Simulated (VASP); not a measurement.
# ScSb2N3 (P4mm) in VASP: a series of runs

ScSb2N3 is run at these levels: PBE; tasks: single point, relaxation of cell and atoms.

Everything below comes from runs of VASP 6.6.1. Logs are shortened: lines on timing, memory, paths and dates and some standing lists are left out, and cuts for length are marked.

## (1) The cell of the first run

Symmetry: P4mm, No. 99, tetragonal system. The conventional cell has a = 4.605 Å, b = 4.605 Å, c = 6.358 Å, α = 90.00°, β = 90.00°, γ = 90.00°. Sc (site symmetry 4mm) has 1 N at 1.90 Å and 4 Sb at 2.31 Å within 2.5 Å. Sb (site symmetry 2mm) has 1 N at 1.58 Å within 2.1 Å. N (site symmetry 2mm) has 1 Sb at 1.58 Å within 2.1 Å. N (site symmetry 4mm) has 1 Sc at 1.90 Å within 2.5 Å.

The cell was generated, and may not be a known phase.

## (2) Single point, PBE

INCAR

```
SYSTEM = ScSb2N3
  ALGO = Normal
  EDIFF = 1E-6
  ENCUT = 520
  GGA = PE
  ISIF = 2
  ISMEAR = 0
  LASPH = .TRUE.
  LCHARG = .TRUE.
  LELF = .TRUE.
  LREAL = .FALSE.
  LVHAR = .TRUE.
  LWAVE = .FALSE.
  NBANDS = 27
  NELM = 80
  PREC = Accurate
  SIGMA = 0.1
```

KPOINTS

```
k-points
0
G
  4 4 4
  0 0 0
```

POSCAR

```
ScSb2N3
1.0
    4.6053584400      0.0000000000      0.0000000000
    0.0000000000      4.6053584400      0.0000000000
    0.0000000000      0.0000000000      6.3578641900
Sc Sb N
1 2 3
Direct
    0.0000000000      0.0000000000      0.4556883400
    0.5000000000      0.0000000000      0.4373560000
    0.0000000000      0.5000000000      0.4373560000
    0.5000000000      0.0000000000      0.1890605500
    0.0000000000      0.5000000000      0.1890605500
    0.0000000000      0.0000000000      0.7539048100
```

Potentials or basis: VASP PAW PBE potentials, release 64 (Sc_sv, Sb, N).

Started as:

```
cat potpaw_PBE.64/Sc_sv/POTCAR potpaw_PBE.64/Sb/POTCAR potpaw_PBE.64/N/POTCAR > POTCAR
mpirun -np 1 vasp_std > vasp.out
```

OUTCAR:

```text
SYSTEM = ScSb2N3
   EDIFF = 1E-6
   ENCUT = 520
   GGA = PE
   ISIF = 2
   ISMEAR = 0
   LASPH = .TRUE.
   LREAL = .FALSE.
   NELM = 80
   PREC = Accurate

 ion  position               nearest neighbor table
   1  0.000  0.000  0.456-   6 1.90   3 2.31   2 2.31   3 2.31   2 2.31
   2  0.500  0.000  0.437-   4 1.58   1 2.31   1 2.31   3 3.26   3 3.26   3 3.26   3 3.26
   3  0.000  0.500  0.437-   5 1.58   1 2.31   1 2.31   2 3.26   2 3.26   2 3.26   2 3.26
   4  0.500  0.000  0.189-   2 1.58
   5  0.000  0.500  0.189-   3 1.58
   6  0.000  0.000  0.754-   1 1.90

  LATTYP: Found a simple tetragonal cell.
 ALAT       =     4.6053584400
 C/A-ratio  =     1.3805362325

  Lattice vectors:

 A1 = (   4.6053584400,   0.0000000000,   0.0000000000)
 A2 = (   0.0000000000,   4.6053584400,   0.0000000000)
 A3 = (   0.0000000000,   0.0000000000,   6.3578641900)

Analysis of symmetry for initial positions (statically):
=====================================================================
 Subroutine PRICEL returns:
 Original cell was already a primitive cell.

 Routine SETGRP: Setting up the symmetry group for a
 simple tetragonal supercell.

 Subroutine GETGRP returns: Found  8 space group operations
 (whereof  8 operations were pure point group operations)
 out of a pool of 16 trial point group operations.

The static configuration has the point symmetry C_4v.

Analysis of symmetry for dynamics (positions and initial velocities):
=====================================================================
 Subroutine PRICEL returns:
 Original cell was already a primitive cell.

 Routine SETGRP: Setting up the symmetry group for a
 simple tetragonal supercell.

 Subroutine GETGRP returns: Found  8 space group operations
 (whereof  8 operations were pure point group operations)
 out of a pool of 16 trial point group operations.

The dynamic configuration has the point symmetry C_4v.

 Subroutine INISYM returns: Found  8 space group operations
 (whereof  8 operations are pure point group operations),
 and found     1 'primitive' translations

----------------------------------------------------------------------------------------

                                     Primitive cell

  volume of cell :     134.8460

  direct lattice vectors                    reciprocal lattice vectors
     4.605358440  0.000000000  0.000000000     0.217138365  0.000000000  0.000000000
     0.000000000  4.605358440  0.000000000     0.000000000  0.217138365  0.000000000
     0.000000000  0.000000000  6.357864190     0.000000000  0.000000000  0.157285524

  length of vectors
     4.605358440  4.605358440  6.357864190     0.217138365  0.217138365  0.157285524

  position of ions in fractional coordinates (direct lattice)
     0.000000000  0.000000000  0.455688340
     0.500000000  0.000000000  0.437356000
     0.000000000  0.500000000  0.437356000
     0.500000000  0.000000000  0.189060550
     0.000000000  0.500000000  0.189060550
     0.000000000  0.000000000  0.753904810

  ion indices of the primitive-cell ions
   primitive index   ion index
                 1           1
                 2           2
                 3           3
                 4           4
                 5           5
                 6           6

----------------------------------------------------------------------------------------

 KPOINTS: k-points

Automatic generation of k-mesh.
 Grid dimensions read from file:
 generate k-points for:    4    4    4

 Generating k-lattice:

  Cartesian coordinates                     Fractional coordinates (reciprocal lattice)
     0.054284591  0.000000000  0.000000000     0.250000000  0.000000000  0.000000000
     0.000000000  0.054284591  0.000000000     0.000000000  0.250000000  0.000000000
     0.000000000  0.000000000  0.039321381     0.000000000  0.000000000  0.250000000

  Length of vectors
     0.054284591  0.054284591  0.039321381

  Shift w.r.t. Gamma in fractional coordinates (k-lattice)
     0.000000000  0.000000000  0.000000000

 Subroutine IBZKPT returns following result:
 ===========================================

 Found     18 irreducible k-points:

 Following reciprocal coordinates:
            Coordinates               Weight
  0.000000  0.000000  0.000000      1.000000
  0.250000  0.000000  0.000000      4.000000
  0.500000  0.000000  0.000000      2.000000
  0.250000  0.250000  0.000000      4.000000
  0.500000  0.250000  0.000000      4.000000
  0.500000  0.500000  0.000000      1.000000
[... 10 lines left out ...]
  0.500000  0.250000  0.500000      4.000000
  0.500000  0.500000  0.500000      1.000000
   k-points           NKPTS =     18   k-points in BZ     NKDIM =     18   number of bands    NBANDS=     27
   number of dos      NEDOS =    301   number of ions     NIONS =      6
   total plane-waves  NPLWV =  62208
   dimension x,y,z NGX =    36 NGY =   36 NGZ =   48
   dimension x,y,z NGXF=    72 NGYF=   72 NGZF=   96
   ions per type =               1   2   3
   NGX,Y,Z   is equivalent  to a cutoff of  13.00, 13.00, 12.55 a.u.
   NGXF,Y,Z  is equivalent  to a cutoff of  25.99, 25.99, 25.10 a.u.
 SYSTEM =  ScSb2N3
   PREC   = accura    normal or accurate (medium, high low for compatibility)
   ISTART =      0    job   : 0-new  1-cont  2-samecut
   ICHARG =      2    charge: 1-file 2-atom 10-const
   ISPIN  =      1    spin polarized calculation?
   LNONCOLLINEAR =      F non collinear calculations
   LSORBIT =      F    spin-orbit coupling
   LASPH  =      T    aspherical Exc in radial PAW
   ENCUT  =  520.0 eV  38.22 Ry    6.18 a.u.   8.56  8.56 11.82*2*pi/ulx,y,z
   NELM   =     80;   NELMIN=  2; NELMDL= -5     # of ELM steps
   EDIFF  = 0.1E-05   stopping-criterion for ELM
   LREAL  =      F    real-space projection
   EDIFFG = 0.1E-04   stopping-criterion for IOM
   NSW    =      0    number of steps for IOM
   IBRION =     -1    ionic relax: 0-MD 1-quasi-New 2-CG
   NFREE  =      0    steps in history (QN), initial steepest desc. (CG)
   ISIF   =      2    stress and relaxation
   ISYM   =      2    0-nonsym 1-usesym 2-fastsym
   POTIM  = 0.5000    time-step for ionic-motion
   TEBEG  =    0.0;   TEEND  =   0.0 temperature during run
   PSTRESS=    0.0 pullay stress
   NELECT =      36.0000    total number of electrons
   NUPDOWN=      -1.0000    fix difference up-down
   EMIN   =  10.00;   EMAX   =-10.00  energy-range for DOS
   EFERMI =   0.00;   METHOD = LEGACY
   ISMEAR =     0;   SIGMA  =   0.10  broadening in eV -4-tet -1-fermi 0-gaus
   EFERMI_NEDOS =   21; number of points for ismear=-14 and -15
   IALGO  =     38    algorithm
   IMIX   =      4    mixing-type and parameters
     AMIX     =   0.40;   BMIX     =  1.00
     AMIX_MAG =   1.60;   BMIX_MAG =  1.00
  volume/ion in A,a.u.               =      22.47       151.66
  Fermi-wavevector in a.u.,A,eV,Ry     =   1.054135  1.992027 15.118806  1.111201
  Thomas-Fermi vector in A             =   2.189284
   LORBIT       =      0    0 simple, 1 ext, 2 COOP (PROOUT), +10 PAW based schemes
   GGA     = PE    functional components
   LHFCALC =     F    Hartree Fock is set to
   AEXX    =    0.0000 exact exchange contribution
   IVDW    =     0    specifies the selected vdW correction
   LEPSILON=     F    determine dielectric tensor
   LRPA    =     F    only Hartree local field effects (RPA)
 non-spin polarized calculation
 Gauss-broadening in eV      SIGMA  =   0.10
  energy-cutoff  :      520.00
  volume of cell :      134.85
 maximum number of plane-waves:      3646
 NGX is ok and might be reduce to    36

 number of electron      35.9999999 magnetization

 Free energy of the ion-electron system (eV)
  ---------------------------------------------------
  ext. energy  EPLUGINS =         0.00000000
  ---------------------------------------------------
  free energy    TOTEN  =       -16.69768464 eV

  energy without entropy =      -16.67733611  energy(sigma->0) =      -16.68751038

 E-fermi :   1.7866     XC(G=0):  -8.1892

 val. band max:        1.7723002704   @ k =   0.2500   0.2500   0.0000
 cond. band min:       1.8404745409   @ k =   0.5000   0.0000   0.0000
 fundamental gap:      0.0681742705
 Fermi energy:         1.7865758760

 k-point     1 :       0.0000    0.0000    0.0000
  band No.  band energies     occupation
      1     -45.7308      2.00000
      2     -25.1587      2.00000
      3     -25.1587      2.00000
      4     -24.3233      2.00000
      5     -14.3789      2.00000
      6     -13.4593      2.00000
[... 19 lines left out ...]
     26       6.8962      0.00000
     27       7.3147      0.00000

 k-point     2 :       0.2500    0.0000    0.0000
  band No.  band energies     occupation
      1     -45.7366      2.00000
      2     -25.1535      2.00000
      3     -25.1423      2.00000
      4     -24.3177      2.00000
      5     -14.1966      2.00000
      6     -13.5315      2.00000
[... 19 lines left out ...]
     26       7.2868      0.00000
     27       7.3989      0.00000

 k-point     3 :       0.5000    0.0000    0.0000
  band No.  band energies     occupation
      1     -45.7424      2.00000
      2     -25.1482      2.00000
      3     -25.1260      2.00000
      4     -24.3120      2.00000
      5     -13.9185      2.00000
      6     -13.6971      2.00000
[... 19 lines left out ...]
     26       7.3281      0.00000
     27       7.9126      0.00000

 k-point     4 :       0.2500    0.2500    0.0000
  band No.  band energies     occupation
      1     -45.7424      2.00000
      2     -25.1372      2.00000
      3     -25.1364      2.00000
      4     -24.3121      2.00000
      5     -14.0342      2.00000
      6     -13.5648      2.00000
[... 19 lines left out ...]
     26       7.6967      0.00000
     27       8.4374      0.00000
[... 336 lines left out ...]
      4     -24.3122      2.00000
      5     -14.0315      2.00000
      6     -13.5643      2.00000
[... 19 lines left out ...]
     26       7.3461      0.00000
     27       8.5052      0.00000

 k-point    17 :       0.5000    0.2500    0.5000
  band No.  band energies     occupation
      1     -45.7482      2.00000
      2     -25.1313      2.00000
      3     -25.1202      2.00000
      4     -24.3066      2.00000
      5     -13.7880      2.00000
      6     -13.6768      2.00000
[... 19 lines left out ...]
     26       8.3241      0.00000
     27       8.7576      0.00000

 k-point    18 :       0.5000    0.5000    0.5000
  band No.  band energies     occupation
      1     -45.7540      2.00000
      2     -25.1145      2.00000
      3     -25.1145      2.00000
      4     -24.3011      2.00000
      5     -13.6567      2.00000
      6     -13.6567      2.00000
[... 19 lines left out ...]
     26       9.0063      0.00000
     27       9.1403      0.00000

------------------------ aborting loop because EDIFF is reached ----------------------------------------

  FORCE on cell =-STRESS in cart. coord.  units (eV):
  Direction    XX          YY          ZZ          XY          YZ          ZX
  --------------------------------------------------------------------------------------
  -------------------------------------------------------------------------------------
  Total       32.1626686     32.1626686     67.5738388      0.0000000      0.0000000      0.0000000
  in kB      382.1417927    382.1417927    802.8807622      0.0000000      0.0000000      0.0000000
  external PRESSURE =     522.3881158 kB  Pullay stress =       0.0000000 kB

 VOLUME and BASIS-vectors are now :
 -----------------------------------------------------------------------------
  energy-cutoff  :      520.00
  volume of cell :      134.85
      direct lattice vectors                 reciprocal lattice vectors
     4.605358440  0.000000000  0.000000000     0.217138365  0.000000000  0.000000000
     0.000000000  4.605358440  0.000000000     0.000000000  0.217138365  0.000000000
     0.000000000  0.000000000  6.357864190     0.000000000  0.000000000  0.157285524

 POSITION                                       TOTAL-FORCE (eV/Angst)
 -----------------------------------------------------------------------------------
      0.00000      0.00000      2.89720         0.000000      0.000000     -0.781871
      2.30268      0.00000      2.78065         0.000000      0.000000     23.980163
      0.00000      2.30268      2.78065         0.000000      0.000000     23.980163
      2.30268      0.00000      1.20202         0.000000      0.000000    -22.785954
      0.00000      2.30268      1.20202         0.000000     -0.000000    -22.785954
      0.00000      0.00000      4.79322         0.000000      0.000000     -1.606548
 -----------------------------------------------------------------------------------
    total drift:                               -0.000000      0.000000      0.001107

  FREE ENERGIE OF THE ION-ELECTRON SYSTEM (eV)
  ---------------------------------------------------
  free  energy   TOTEN  =       -16.6976846378 eV

  energy  without entropy=      -16.6773361146  energy(sigma->0) =      -16.68751038
```

Wall time 32 s (1 thread of Intel Xeon 6975P-C (Granite Rapids), shared host); peak memory 0.26 GiB.

Results:

* Free energy: -16.6977 eV
* Pressure: 52.2 GPa
* Largest force: 23.980 eV/Å
* Band gap on the k mesh: zero (bands 18 and 19 overlap by 0.28 eV)

Forces on the atoms (eV/Å):
```
Sc    0.000   0.000  -0.782
Sb    0.000   0.000  23.980
Sb    0.000   0.000  23.980
N     0.000   0.000 -22.786
N     0.000   0.000 -22.786
N     0.000   0.000  -1.607
```

Caveat: the stress differs along the axes, from 38 to 80 GPa; semilocal functionals underestimate gaps, and a narrow one can read as zero; spin-orbit coupling is left out, which moves the levels of the heavy elements; forces of over 1 eV/Å act on the atoms, so gaps and moduli don't describe the material at rest.

## (3) Relaxation of cell and atoms, PBE

INCAR

```
SYSTEM = ScSb2N3
ALGO = Normal
EDIFF = 1E-6
EDIFFG = -0.04
ENCUT = 600
GGA = PE
IBRION = 2
ISIF = 3
ISMEAR = 0
LASPH = .TRUE.
LCHARG = .FALSE.
LREAL = .FALSE.
LWAVE = .FALSE.
NELM = 60
NSW = 90
PREC = Accurate
SIGMA = 0.1
```

KPOINTS is that of step 2.

POSCAR is that of step 2.

Potentials or basis: VASP PAW PBE potentials, release 64 (Sc_sv, Sb, N).

Started as:

```
cat potpaw_PBE.64/Sc_sv/POTCAR potpaw_PBE.64/Sb/POTCAR potpaw_PBE.64/N/POTCAR > POTCAR
mpirun -np 1 vasp_std > vasp.out
```

Wall time 24 min (1 thread of Intel Xeon 6975P-C (Granite Rapids), shared host); peak memory 0.36 GiB.

Results (log left out):

```yaml
Free_energy: -38.6058 eV
Relaxed_volume: 16.46 Å³/atom
Relaxed_cell: a = 4.763 Å, b = 4.763 Å, c = 4.353 Å, α = 90.00°, β = 90.00°, γ = 90.00°
Space_group_after_relaxing_to_0.1_Å: P4/mmm (No. 123)
Pressure_after_relaxing: 0.1 GPa
Largest_force_after_relaxing: 0.030 eV/Å
Band_gap_on_the_k_mesh: zero (bands 18 and 19 overlap by 1.04 eV)
```

Forces in eV/Å, atoms in the order of the input:
```
Sc   0.000  0.000  0.000
Sb   0.000  0.000 -0.028
Sb   0.000  0.000 -0.028
N    0.000  0.000  0.030
N    0.000  0.000  0.030
N    0.000  0.000 -0.004
```

Stress tensor (GPa, compression positive):
```
 0.14  0.00  0.00
 0.00  0.14  0.00
 0.00  0.00 -0.05
```

Final structure:
```xyz
6
Lattice="4.7630 0.0000 0.0000 0.0000 4.7630 0.0000 0.0000 0.0000 4.3534" Properties=species:S:1:pos:R:3 pbc="T T T"
Sc    0.0000    0.0000    0.6990
Sb    2.3815    0.0000    2.8781
Sb    4.7630    2.3815    2.8781
N     2.3815    0.0000    0.6945
N     0.0000    2.3815    0.6945
N     0.0000    0.0000    2.8757
```

Levels at points of the mesh, in eV from the Fermi level:
```tsv
k point	band 16	band 17	band 18	band 19	band 20	band 21
(0.00, 0.00, 0.00)	-1.59	-1.05	-1.05	1.70	1.70	2.15
(0.50, 0.00, 0.00)	-1.85	-1.15	-0.27	1.69	1.75	1.96
(0.50, 0.50, 0.00)	-0.54	-0.17	-0.06	-0.06	2.36	2.79
(0.00, 0.00, 0.50)	-0.52	0.47	0.69	0.69	1.88	2.41
(0.50, 0.00, 0.50)	-1.36	-0.61	-0.58	0.91	2.13	2.19
(0.50, 0.50, 0.50)	-1.94	0.00	0.68	1.69	1.69	3.03
```

Caveat: the volume moved by over 15 % at a fixed basis, so the end points are rough; spin-orbit coupling is left out, which moves the levels of the heavy elements.

The gap in the log of VASP goes by the Fermi energy; the results here count the filled bands.